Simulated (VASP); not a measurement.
WS2, 3 atoms in the cell. The cell holds a slab with vacuum, 3 atoms: a = 3.143 Å, b = 3.143 Å, c = 24.860 Å, α = 90.00°, β = 90.00°, γ = 120.00°. 

* Program: VASP 6.6.1
* Task: single point
* Functional: PBEsol
* Potentials or basis: VASP PAW PBE potentials, release 64 (S, W_sv)
* Cutoff: 400 eV
* k mesh: 12 × 12 × 1
* Occupations: gaussian, width 0.04 eV
* Spin: no spin polarisation
* Dipole correction: yes
* Further INCAR settings: ALGO = Normal; EDIFF = 1e-06; NBANDS = 20; NELMDL = -8

Potentials or basis: VASP PAW PBE potentials, release 64 (S, W_sv).

Run with:

```console
$ cat potpaw_PBE.64/S/POTCAR potpaw_PBE.64/W_sv/POTCAR > POTCAR
$ mpirun -np 1 vasp_std > vasp.out
```

Hardware: 1 thread of Intel Xeon 8481C, on a shared host.

Problem. Estimate the wall time of this run.

Solution. Run time: 3.3 min on 1 thread of Intel Xeon 8481C, on a shared host, peak memory 0.3 GiB. Counts: scf iterations 25, k points 19.
